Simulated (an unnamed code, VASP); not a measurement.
## One calculation of ZnSb2O, two programs

```
CELL_PARAMETERS angstrom
3.27704 0.00000 0.00000
-1.63852 2.83800 0.00000
0.00000 0.00000 9.84852
ATOMIC_POSITIONS crystal
Zn 0.00000 0.00000 0.50000
Sb 0.00000 0.00000 0.20136
Sb 0.00000 0.00000 0.79864
O 0.00000 0.00000 0.00000
```

Alike in both runs: task relaxation of cell and atoms; functional PBE; k mesh 18 × 18 × 6; occupations gaussian, width 0.1 eV; no spin polarisation.

```csv
,VASP,unnamed code
version,VASP 6.6.1,unnamed code
potentials or method,"VASP PAW PBE potentials, release 64 (Zn, Sb, O)","scalar-relativistic, plane waves, PAW"
plane-wave cutoff (eV),600,420
valence electrons in the cell,28,48
```

|  | VASP | unnamed code | unnamed code less VASP |
| --- | --- | --- | --- |
| gap on the k mesh at the Fermi level, each at its own relaxed structure (eV) | none | none | - |
| relaxed volume (Å³/atom) | 22.66 | 22.74 | +0.080 |
| relaxed length of the cell vector where the two differ most in proportion (Å) | 3.255 | 3.258 | +0.0039 |

A gap of «none» marks a metal or a gap that the smearing closes. VASP's potentials hold 28 valence electrons a cell and the unnamed code's 48, so a difference there can come from the potentials and not from the codes.

Spin-orbit coupling is off throughout.

How long it took:

|  | VASP | unnamed code |
| --- | --- | --- |
| wall time | not given | 121 s |
| run on | 1 core | 1 thread |
| processor | virtual AMD Turin | Intel Xeon at 2.7 GHz |
| launch command | `mpirun -np 1 vasp_std > vasp.out` | `dft run input.yaml --threads 1 --pin off --max-ram 2560MiB --backend cpu --events-out ev --progress --plain --runs-dir out` |

Each run was timed once on a host shared with other jobs, which can slow it. The unnamed code's time covers its whole relaxation, of 5 steps. The unnamed code was a development build.
